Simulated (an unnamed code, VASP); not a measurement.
## One calculation of H3CCl, two programs

```
H C Cl
1.0
    10.80000    0.00000    0.00000
     0.00000   11.40000    0.00000
     0.00000    0.00000   11.30000
H C Cl
3 1 1
Direct
  0.50000 0.59755 0.51028
  0.41684 0.49856 0.41553
  0.58316 0.49856 0.41553
  0.50000 0.51066 0.46933
  0.50000 0.40259 0.58426
```

Alike in both runs: functional PBE; dispersion D3(BJ); k mesh 1 × 1 × 1; occupations gaussian, width 0.01 eV; no spin polarisation.

The unnamed code relaxed the structure, and its values are those at the end. VASP's run is a single point on that final structure, the one shown.

|  | VASP | unnamed code |
| --- | --- | --- |
| version | VASP 6.6.1 | unnamed code |
| potentials or method | VASP PAW PBE potentials, release 64 (H, C, Cl) | scalar-relativistic, plane waves, PAW |
| plane-wave cutoff (eV) | 520 | 420 |
| valence electrons in the cell | 14 | 14 |

|  | VASP | unnamed code | unnamed code less VASP |
| --- | --- | --- | --- |
| gap on the k mesh at the Fermi level (eV) | 6.22 | 6.19 | -0.029 |
| rms of the force components (eV/Å) | 0.038 | 0.000 | -0.0375 |

Cost of the runs:

- unnamed code: 10 s of wall time on 2 threads of an Arm Neoverse V1, started by `dft run input.yaml --threads 2 --pin off --max-ram 5120MiB --backend cpu --events-out ev --progress --plain --runs-dir out`.

Each run was timed once on a host shared with other jobs, which can slow it. The unnamed code's time covers its whole relaxation, of 5 steps. The unnamed code was a development build. These times show the scale of the cost.
